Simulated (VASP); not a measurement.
Write the native input for VASP 6.6.1 that does the following.

```
Task                   : single point
Functional             : PBE
Potentials or basis    : VASP PAW PBE potentials, release 64 (Mg, Cd, O)
Cutoff                 : 520 eV
k mesh                 : 6 × 4 × 4
Occupations            : gaussian, width 0.1 eV
Spin                   : no spin polarisation
Dipole correction      : no
Further INCAR settings : ALGO = Normal; EDIFF = 1e-06; NBANDS = 29
```

The structure of MgCdO lies in POSCAR:

```
MgCdO
1.0
    2.8854681602      0.0000000000      0.0000000000
    0.1008834590      4.9771957980      0.0000000000
    1.4338184333      0.0985033530      6.2548805689
Mg Cd O
2 2 2
Direct
    0.1411655529      0.9067509790      0.3435880276
    0.0387009676      0.4074524249      0.4982974929
    0.7822933121      0.4013779754      0.0003254138
    0.3736648022      0.9043337239      0.8362314784
    0.6286135577      0.1915825982      0.3466481574
    0.5355618077      0.6885022985      0.4749094298
```

These files were run (other wordings do the same):

INCAR

```
PREC = Accurate
ENCUT = 520
EDIFF = 1E-6
ISMEAR = 0
SIGMA = 0.1
LREAL = F
LASPH = T
NELM = 60
ALGO = Normal
ISIF = 2
LWAVE = F
LCHARG = F
GGA = PE
NBANDS = 29
```

KPOINTS

```
Automatic mesh
0
Gamma
  6 4 4
```

Potentials or basis: VASP PAW PBE potentials, release 64 (Mg, Cd, O).

The run is started by

```bash
$ cat potpaw_PBE.64/Mg/POTCAR potpaw_PBE.64/Cd/POTCAR potpaw_PBE.64/O/POTCAR > POTCAR
$ mpirun -np 1 vasp_std > vasp.out
```

Results of the run:

```yaml
Pressure: 5.5 GPa
Largest_force: 1.344 eV/Å
Band_gap_on_the_k_mesh: zero (band 20 reaches 4.46 eV, above the bottom of band 21 at 2.79 eV)
```

Caveat: the k points lie up to 0.37 Å⁻¹ apart; forces of over 1 eV/Å act on the atoms, so gaps and moduli don't describe the material at rest.

It took 52 s on 1 thread of Intel(R) Xeon(R) 6975P-C (Granite Rapids) (shared host), peak memory 0.28 GiB.
